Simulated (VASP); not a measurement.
Wanted: the native input for a VASP 6.6.1 run.

```
Task                   : single point
Functional             : PBE
Potentials or basis    : VASP PAW PBE potentials, release 64 (Ni_sv_GW, Fe_sv)
Cutoff                 : 690 eV
k mesh                 : 7 × 7 × 7
Occupations            : fermi-dirac, width 0.05 eV
Spin                   : collinear spin, ferromagnetic start
Starting moments       : [1.0, 1.0, 1.0, 1.0, 3.0, 3.0] μB
Dipole correction      : no
Further INCAR settings : ALGO = Normal; EDIFF = 1e-06; NBANDS = 65
```

The structure of FeNi2 lies in POSCAR:

```
FeNi2
1.0
    0.0000000000      3.2308157497      3.2308157497
    3.2308157497      0.0000000000      3.2308157497
    3.2308157497      3.2308157497      0.0000000000
Ni Fe
4 2
Direct
    0.6250000000      0.6250000000      0.6250000000
    0.1250000000      0.6250000000      0.6250000000
    0.6250000000      0.1250000000      0.6250000000
    0.6250000000      0.6250000000      0.1250000000
    0.0000000000      0.0000000000      0.0000000000
    0.2500000000      0.2500000000      0.2500000000
```

The input as run:

INCAR

```
ALGO = Normal ; EDIFF = 1E-6
ENCUT = 690 ; GGA = PE
GGA_COMPAT = F ; ISIF = 2
ISMEAR = -1 ; ISPIN = 2
LASPH = T ; LCHARG = F
LMAXMIX = 4 ; LORBIT = 11
LREAL = F ; LWAVE = F
MAGMOM = 1 1 1 1 3 3 ; NBANDS = 65
NELM = 200 ; PREC = Accurate
SIGMA = 0.05
```

KPOINTS

```
k-points
0
Gamma
  7 7 7
```

Potentials or basis: VASP PAW PBE potentials, release 64 (Ni_sv_GW, Fe_sv).

Run with:

```console
$ cat potpaw_PBE.64/Ni_sv_GW/POTCAR potpaw_PBE.64/Fe_sv/POTCAR > POTCAR
$ mpirun -np 1 vasp_std > vasp.out
```

It gave:

The pressure is 6.7 GPa and the net moment is 7.83 μB per cell. The site moments are Ni +0.59; Fe +2.80 μB and the valence electrons inside the program's atomic spheres are Ni 16.46; Fe 13.63.

Caveat: the cell stands under pressure.

Wall time 10 min on 1 thread of Intel(R) Xeon(R) Platinum 8488C (Sapphire Rapids), with other jobs on the host, peak memory 0.42 GiB.
